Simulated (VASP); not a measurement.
# Si11SnO23 (a cell with a defect) in VASP: notebook

Si11SnO23 (a cell with a defect) is run at these levels: PBE; tasks: single point.

Program: VASP 6.6.1. These are calculated values, not measurements. Logs are shortened: lines on timing, memory, paths and dates and some standing lists are left out, and cuts for length are marked.

### 1 The cell of the first run

The cell holds a defect, 35 atoms: a = 7.454 Å, b = 7.454 Å, c = 10.042 Å, α = 70.32°, β = 70.32°, γ = 71.37°.

### 2 Single point, PBE

File INCAR:

```
PREC = Accurate
ENCUT = 520
EDIFF = 1E-6
ISMEAR = -1
SIGMA = 0.01
LREAL = Auto
LASPH = T
NELM = 120
ALGO = Normal
ISIF = 2
LWAVE = F
LCHARG = F
GGA = PE
NBANDS = 121
GGA_COMPAT = F
```

File KPOINTS:

```
Automatic mesh
0
Gamma
  1 1 1
```

File POSCAR:

```
Si11SnO23
1.0
   -2.5104095100      4.3481568300      5.5092742100
    5.0208190300      0.0000000000      5.5092742100
    5.0208190300      8.6963136500      0.0000000000
Si O Sn
11 23 1
Direct
    0.4351968937      0.8933984386      0.0541173735
    0.9108714945      0.4113384232      0.2825582182
    0.0051024609      0.0079673187      0.2219932235
    0.4953604342      0.4950707536     -0.0068142500
    0.0480192030      0.5986345783      0.4592698855
    0.5693970214      0.0895469450      0.2188341554
    0.4378624763      0.9054229943      0.5461121199
    0.9215471930      0.4162754891      0.7923617473
    0.0037969081      0.0124319083      0.7277719851
    0.0709215078      0.6094503266      0.9560982384
    0.5779286027      0.0845537608      0.7172744740
   -0.0018094083      0.4479189876      0.4009139655
    0.5071627498      0.9233634320      0.1809460754
   -0.0029371769      0.8250843105      0.3707296488
    0.4683966064      0.3052209043      0.1316200338
    0.1957327497     -0.0582022927      0.0950750330
    0.6808821847      0.4189594222      0.3349652043
    0.4537904487      0.3001869069      0.6570076921
    0.8077003510      1.0587099252      0.1682599388
    0.5164721064      0.6639588818      0.0522653967
    1.0297541371      0.1939132178      0.2580368655
    0.4884039054      0.0774811606      0.3934118939
    0.9666036730      0.5769796877      0.1300788682
    0.0258255082      0.4569776522      0.8938255855
    0.5340933975      0.9199585692      0.6650768795
   -0.0170839536      0.8341796051      0.8761248750
    0.1988591727     -0.0540776698      0.6043480424
    0.6886473120      0.4375799847      0.8655936055
    0.3065104768      0.5722462914      0.9260763469
    0.8143427396      1.0705142496      0.6635535800
    0.5266557586      0.6946822513      0.5107588508
    1.0231577408      0.1996158484      0.7667816444
    0.5178963195      0.0320846552      0.8963329630
    0.9532246860      0.5785004884      0.6324761034
    0.4276326283      0.5032280994      0.4716716107
```

Potentials or basis: VASP PAW PBE potentials, release 64 (Si, O, Sn_d).

Launch:

```
$ cat potpaw_PBE.64/Si/POTCAR potpaw_PBE.64/O/POTCAR potpaw_PBE.64/Sn_d/POTCAR > POTCAR
$ mpirun -np 1 vasp_gam > vasp.out
```

OUTCAR:

```text
PREC = Accurate
   ENCUT = 520
   EDIFF = 1E-6
   ISMEAR = -1
   LREAL = Auto
   LASPH = T
   NELM = 120
   ISIF = 2
   GGA = PE

 ion  position               nearest neighbor table
   1  0.435  0.893  0.054-  33 1.61  20 1.63  16 1.64  13 1.64   3 3.07   6 3.09   4 3.10  11 3.15

   2  0.911  0.411  0.283-  17 1.60  23 1.63  21 1.64  12 1.66   3 3.08  10 3.10  35 3.43
   3  0.005  0.008  0.222-  21 1.62  19 1.63  16 1.63  14 1.65   1 3.07   2 3.08   6 3.12
   4  0.495  0.495  0.993-  29 1.62  28 1.62  15 1.63  20 1.63   1 3.10  10 3.12   6 3.12   8 3.13

   5  0.048  0.599  0.459-  14 1.61  12 1.61  34 1.62  35 2.72   8 3.09
   6  0.569  0.090  0.219-  15 1.63  22 1.63  19 1.64  13 1.64   7 3.05   1 3.09   3 3.12   4 3.12

   7  0.438  0.905  0.546-  31 1.61  25 1.63  27 1.64  22 1.65   6 3.05  11 3.08   9 3.13  35 3.35

   8  0.922  0.416  0.792-  32 1.62  28 1.62  24 1.62  34 1.65   5 3.09   9 3.12   4 3.13  10 3.14
[... 28 lines left out ...]
  33  0.518  0.032  0.896-   1 1.61  11 1.64
  34  0.953  0.579  0.632-   5 1.62   8 1.65
  35  0.428  0.503  0.472-  17 1.98  18 1.99  31 2.00   5 2.72   7 3.35  11 3.39   2 3.43

  LATTYP: Found a base centered monoclinic cell.
 ALAT       =    12.1085520629
 B/A-ratio  =     0.7181959996
 C/A-ratio  =     0.8293013073
 COS(beta)  =    -0.4146506542

  Lattice vectors:

 A1 = (   2.5104095100,  -4.3481568300,  -5.5092742100)
 A2 = (  -5.0208190300,   0.0000000000,  -5.5092742100)
 A3 = (   5.0208190300,   8.6963136500,   0.0000000000)

Analysis of symmetry for initial positions (statically):
=====================================================================
 Subroutine PRICEL returns:
 Original cell was already a primitive cell.

 Routine SETGRP: Setting up the symmetry group for a
 base centered monoclinic supercell.

 Subroutine GETGRP returns: Found  1 space group operations
 (whereof  1 operations were pure point group operations)
 out of a pool of  4 trial point group operations.

The static configuration has the point symmetry C_1 .

Analysis of symmetry for dynamics (positions and initial velocities):
=====================================================================
 Subroutine PRICEL returns:
 Original cell was already a primitive cell.

 Routine SETGRP: Setting up the symmetry group for a
 base centered monoclinic supercell.

 Subroutine GETGRP returns: Found  1 space group operations
 (whereof  1 operations were pure point group operations)
 out of a pool of  4 trial point group operations.

The dynamic configuration has the point symmetry C_1 .

 Subroutine INISYM returns: Found  1 space group operations
[... 146 lines left out ...]
   ISYM   =      2    0-nonsym 1-usesym 2-fastsym
   POTIM  = 0.5000    time-step for ionic-motion
   TEBEG  =    0.0;   TEEND  =   0.0 temperature during run
   PSTRESS=    0.0 pullay stress
   NELECT =     196.0000    total number of electrons
   NUPDOWN=      -1.0000    fix difference up-down
   EMIN   =  10.00;   EMAX   =-10.00  energy-range for DOS
   EFERMI =   0.00;   METHOD = LEGACY
   ISMEAR =    -1;   SIGMA  =   0.01  broadening in eV -4-tet -1-fermi 0-gaus
   EFERMI_NEDOS =   21; number of points for ismear=-14 and -15
   IALGO  =     38    algorithm
   IMIX   =      4    mixing-type and parameters
     AMIX     =   0.40;   BMIX     =  1.00
     AMIX_MAG =   1.60;   BMIX_MAG =  1.00
  volume/ion in A,a.u.               =      13.75        92.76
  Fermi-wavevector in a.u.,A,eV,Ry     =   1.213618  2.293406 20.039607  1.472870
  Thomas-Fermi vector in A             =   2.349065
   LORBIT       =      0    0 simple, 1 ext, 2 COOP (PROOUT), +10 PAW based schemes
   GGA     = PE    functional components
   LHFCALC =     F    Hartree Fock is set to
   AEXX    =    0.0000 exact exchange contribution
   IVDW    =     0    specifies the selected vdW correction
   LEPSILON=     F    determine dielectric tensor
   LRPA    =     F    only Hartree local field effects (RPA)
 non-spin polarized calculation
  energy-cutoff  :      520.00
  volume of cell :      481.10
 maximum number of plane-waves:      6470
 NGX is ok and might be reduce to    54
   NGX = 27   NGY = 27   NGZ = 37

 number of electron     195.9999993 magnetization

 Free energy of the ion-electron system (eV)
  ---------------------------------------------------
  ext. energy  EPLUGINS =         0.00000000
  ---------------------------------------------------
  free energy    TOTEN  =      -269.99653175 eV

  energy without entropy =     -269.99653175  energy(sigma->0) =     -269.99653175

 E-fermi :   1.4057     XC(G=0):  -8.9510

 val. band max:        1.1660343301   @ k =   0.0000   0.0000   0.0000
 cond. band min:       5.8802013738   @ k =   0.0000   0.0000   0.0000
 fundamental gap:      4.7141670438
 Fermi energy:         1.4057344146

 k-point     1 :       0.0000    0.0000    0.0000
  band No.  band energies     occupation
      1     -18.7016      2.00000
      2     -18.6724      2.00000
      3     -18.4208      2.00000
      4     -18.2161      2.00000
      5     -18.1932      2.00000
      6     -18.1681      2.00000
[... 102 lines left out ...]
    109       9.9249      0.00000
    110      10.0137      0.00000
 [bands above 110 left out]

------------------------ aborting loop because EDIFF is reached ----------------------------------------

  FORCE on cell =-STRESS in cart. coord.  units (eV):
  Direction    XX          YY          ZZ          XY          YZ          ZX
  --------------------------------------------------------------------------------------
  -------------------------------------------------------------------------------------
  Total        1.4441554     -1.9517039      0.7978658     -0.4791236     -3.6149846      0.3052776
  in kB        4.8093940     -6.4996560      2.6570902     -1.5955999    -12.0387913      1.0166496
  external PRESSURE =       0.3222761 kB  Pullay stress =       0.0000000 kB

 VOLUME and BASIS-vectors are now :
 -----------------------------------------------------------------------------
  energy-cutoff  :      520.00
  volume of cell :      481.10
      direct lattice vectors                 reciprocal lattice vectors
    -2.510409510  4.348156830  5.509274210    -0.099585346  0.057495626  0.090756056
     5.020819030  0.000000000  5.509274210     0.099585346 -0.057495626  0.090756056
     5.020819030  8.696313650  0.000000000     0.049792673  0.086243439 -0.045378028

 POSITION                                       TOTAL-FORCE (eV/Angst)
 -----------------------------------------------------------------------------------
      3.66478      2.36293      7.31960         0.007574     -0.015535      0.007897
      1.19727      6.41783      7.28442        -0.047825      0.097706      0.068090
      1.14178      1.95271      0.07200        -0.008693      0.047116     -0.038801
      6.22871     10.79096      5.45656        -0.003027     -0.027142      0.001909
      5.19100      4.20275      3.56259        -0.038684      0.084158      0.055881
      0.11891      4.37888      3.63030        -0.015054     -0.009365      0.022759
[... 27 lines left out ...]
      3.68711      9.64498      8.43869        -0.017281      0.036996     -0.026632
      3.82126      5.96122      5.12837         0.008454     -0.088519      0.042634
 -----------------------------------------------------------------------------------
    total drift:                               -0.001558      0.003383      0.024743

  FREE ENERGIE OF THE ION-ELECTRON SYSTEM (eV)
  ---------------------------------------------------
  free  energy   TOTEN  =      -269.9965317498 eV

  energy  without entropy=     -269.9965317498  energy(sigma->0) =     -269.99653175
```

stdout:

```text
POSCAR found type information on POSCAR SiO Sn
 POSCAR found :  3 types and      35 ions
 scaLAPACK will be used
 LDA part: xc-table for (Slater+PW92), standard interpolation
 POSCAR, INCAR and KPOINTS ok, starting setup
 FFT: planning ... GRIDC
 FFT: planning ... GRID_SOFT
 FFT: planning ... GRID
 WAVECAR not read
 entering main loop
```

It took 3.3 min on 1 thread of Intel Xeon 8481C, shared host; peak memory 0.52 GiB.

Results:

| Property | Result |
| --- | --- |
| Free energy | -269.9965 eV |
| Pressure | 0.0 GPa |
| Largest force | 0.128 eV/Å |
| Band gap on the k mesh | 4.71 eV |

Forces on the atoms (eV/Å):
```
Si   0.008 -0.016  0.008
Si  -0.048  0.098  0.068
Si  -0.009  0.047 -0.039
Si  -0.003 -0.027  0.002
Si  -0.039  0.084  0.056
Si  -0.015 -0.009  0.023
Si   0.048 -0.034 -0.002
Si  -0.005  0.016  0.005
Si   0.015  0.000 -0.011
Si  -0.003 -0.008 -0.016
Si   0.012  0.010 -0.002
O   -0.062 -0.012  0.006
O   -0.004 -0.048  0.047
O   -0.046 -0.008  0.028
O   -0.006  0.030  0.048
O   -0.006  0.019  0.001
O    0.032  0.058 -0.026
O    0.030 -0.106  0.001
O    0.026  0.049 -0.037
O   -0.001 -0.044  0.025
O   -0.003  0.020 -0.002
O    0.008 -0.019 -0.036
O   -0.012  0.023 -0.014
O    0.006  0.017 -0.019
O    0.032 -0.043  0.005
O   -0.030 -0.014 -0.026
O    0.003  0.008 -0.008
O    0.005  0.004  0.007
O    0.016  0.028 -0.014
O    0.034  0.000 -0.025
O   -0.012  0.002 -0.023
O    0.008 -0.006 -0.037
O    0.030 -0.066 -0.009
O   -0.017  0.037 -0.027
Sn   0.008 -0.089  0.043
```

Levels at points of the mesh, in eV from the valence-band top:
```
           k point  band 96  band 97  band 98  band 99  band 100  band 101
(0.00, 0.00, 0.00)    -0.33    -0.26     0.00     4.71      5.63      5.82
```

Caveat: the k points lie up to 0.92 Å⁻¹ apart; spin-orbit coupling is left out, which moves the levels of the heavy elements.

### 3 Single point, PBE

File INCAR:

```
ALGO = Normal
EDIFF = 1E-6
ENCUT = 520
GGA = PE
GGA_COMPAT = False
ISIF = 2
ISMEAR = -1
LASPH = True
LCHARG = False
LREAL = Auto
LWAVE = False
NBANDS = 121
NELM = 120
PREC = Accurate
SIGMA = 0.01
```

File KPOINTS:

```
k-points
0
Gamma
  1 1 1
```

File POSCAR:

```
Si11SnO23
1.0
   -2.5104095100      4.3481568300      5.5092742100
    5.0208190300      0.0000000000      5.5092742100
    5.0208190300      8.6963136500      0.0000000000
Si O Sn
11 23 1
Direct
    0.4041702493      0.9264714506      0.0371310630
    0.9111303513      0.4286748061      0.2771242433
   -0.0002650491     -0.0033924199      0.2641974022
    0.5004354247      0.4957384434      0.0099332078
    0.0893698236      0.5660969153      0.4519210265
    0.5936693112      0.0664584772      0.2039920363
    0.4070032425      0.9304562338      0.5385391166
    0.9074103682      0.4317789186      0.7787119557
    0.0051776494      0.0037594625      0.7612989866
    0.1011502059      0.5721537283      0.9425846826
    0.5925903982      0.0799041735      0.7050354046
    0.0703261538      0.4807001492      0.3286145106
    0.5650488606      0.9708565377      0.0904370483
    0.0600680487      0.8044915681      0.3921618793
    0.5547164688      0.3043520436      0.1401402763
    0.1820455169      0.0180692275      0.1179131278
    0.6906245517      0.5275281022      0.3537313927
    0.2951439224      0.4591714088      0.4901183547
    0.8166331640      0.9789922891      0.2194557380
    0.4336676911      0.6926391078      0.0666522495
    0.9411157945      0.1903566577      0.3232376434
    0.4393292980      0.0095998904      0.3621371582
    0.9478172468      0.5109941489      0.0993155260
    0.0700651953      0.4924664344      0.8205042768
    0.5564447116      1.0118950861      0.5819219879
    0.0660085140      0.8102488324      0.8876726323
    0.1799306113      0.0260549608      0.6123913761
    0.6880056560      0.5177700500      0.8688074984
    0.3247365173      0.4748602775      0.9575605284
    0.8140300886      0.9926592539      0.7206524238
    0.4580738900      0.6970944239      0.6065357230
    0.9456440264      0.1939323970      0.8245930122
    0.4334934617      0.0350045476      0.8608985077
    0.9146979797      0.5184134791      0.6048286600
    0.5227575008      0.4470188793      0.5540437703
```

Potentials or basis: VASP PAW PBE potentials, release 64 (Si, O, Sn_d).

Launch:

```
$ cat potpaw_PBE.64/Si/POTCAR potpaw_PBE.64/O/POTCAR potpaw_PBE.64/Sn_d/POTCAR > POTCAR
$ mpirun -np 1 vasp_gam > vasp.out
```

Wall time 3.9 min (1 thread of Intel Xeon 8481C, shared host); peak memory 0.51 GiB.

Results (log left out):

```yaml
Free_energy: -270.0640 eV
Pressure: 0.4 GPa
Largest_force: 0.074 eV/Å
Band_gap_on_the_k_mesh: 4.94 eV
```

Forces on the atoms (eV/Å):
```
Si  -0.001 -0.023 -0.001
Si  -0.041 -0.009  0.009
Si   0.004 -0.001  0.001
Si   0.010  0.009  0.006
Si   0.008 -0.019  0.002
Si  -0.012  0.000 -0.001
Si   0.029 -0.033  0.042
Si   0.017  0.009 -0.008
Si   0.012  0.000 -0.015
Si  -0.014 -0.003  0.008
Si   0.015 -0.037  0.040
O    0.013 -0.004 -0.006
O    0.013 -0.001  0.000
O   -0.015 -0.002 -0.009
O   -0.013 -0.011 -0.007
O    0.005  0.019 -0.010
O    0.032 -0.019 -0.003
O   -0.010  0.019  0.003
O    0.013  0.003  0.003
O   -0.009 -0.011  0.006
O    0.009 -0.013  0.013
O   -0.009  0.009  0.005
O    0.000  0.021 -0.003
O    0.008 -0.001 -0.006
O   -0.007 -0.027 -0.027
O   -0.011 -0.007 -0.006
O   -0.012  0.012  0.003
O   -0.005  0.012 -0.003
O    0.006  0.005  0.003
O    0.005  0.026  0.018
O   -0.009  0.020 -0.025
O    0.005 -0.014  0.006
O    0.006  0.022 -0.008
O   -0.014 -0.008  0.011
Sn  -0.025  0.058 -0.040
```

Stress tensor (GPa, compression positive):
```
 1.30 -0.05 -0.33
-0.05 -0.59  0.78
-0.33  0.78  0.56
```

Levels at points of the mesh, in eV from the valence-band top:
```tsv
k point	band 94	band 95	band 96	band 97	band 98	band 99	band 100	band 101	band 102	band 103
(0.00, 0.00, 0.00)	-0.46	-0.33	-0.32	-0.07	0.00	4.94	5.63	6.00	6.44	7.72
```

Caveat: the k points lie up to 0.92 Å⁻¹ apart; spin-orbit coupling is left out, which moves the levels of the heavy elements.

[end of part 1 of 2]
